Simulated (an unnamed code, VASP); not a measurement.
BN in VASP and in the unnamed code

```
CELL_PARAMETERS angstrom
2.49747 0.00000 0.00000
-1.24873 2.16287 0.00000
0.00000 0.00000 4.13258
ATOMIC_POSITIONS crystal
B 0.33333 0.66667 0.99980
B 0.66667 0.33333 0.49980
N 0.33333 0.66667 0.37420
N 0.66667 0.33333 0.87420
```

Change from the starting cell: strained cell.

Alike in both runs: task relaxation of the atoms; functional LDA; k mesh 9 × 9 × 6; occupations gaussian, width 0.02 eV; no spin polarisation.

|  | VASP | unnamed code |
| --- | --- | --- |
| version | VASP 6.6.1 | unnamed code |
| potentials or method | VASP PAW LDA potentials, release 64 (B, N), cutoff 520 eV | scalar-relativistic, plane waves, PAW |
| valence electrons in the cell | 16 | 16 |

```tsv
	VASP	unnamed code	unnamed code less VASP
gap on the k mesh at the Fermi level, each at its own relaxed structure (eV)	4.83	4.86	+0.022
```

LDA's correlation is that of Perdew and Zunger in VASP and of Perdew and Wang (1992) in the unnamed code. The unnamed code's warnings: stress scf threshold loose.

Time and hardware:

- unnamed code: 1.2 s of wall time on 4 threads of an Arm Neoverse V2, started by `dft run input.yaml --threads 4 --pin off --max-ram 10240MiB --backend cpu --events-out ev --progress --plain --runs-dir out`.

Each time is that of a single run on a host shared with other jobs, which can slow it. The unnamed code's time covers its whole relaxation, of 3 steps. The unnamed code was a development build. These times show the scale of the cost.
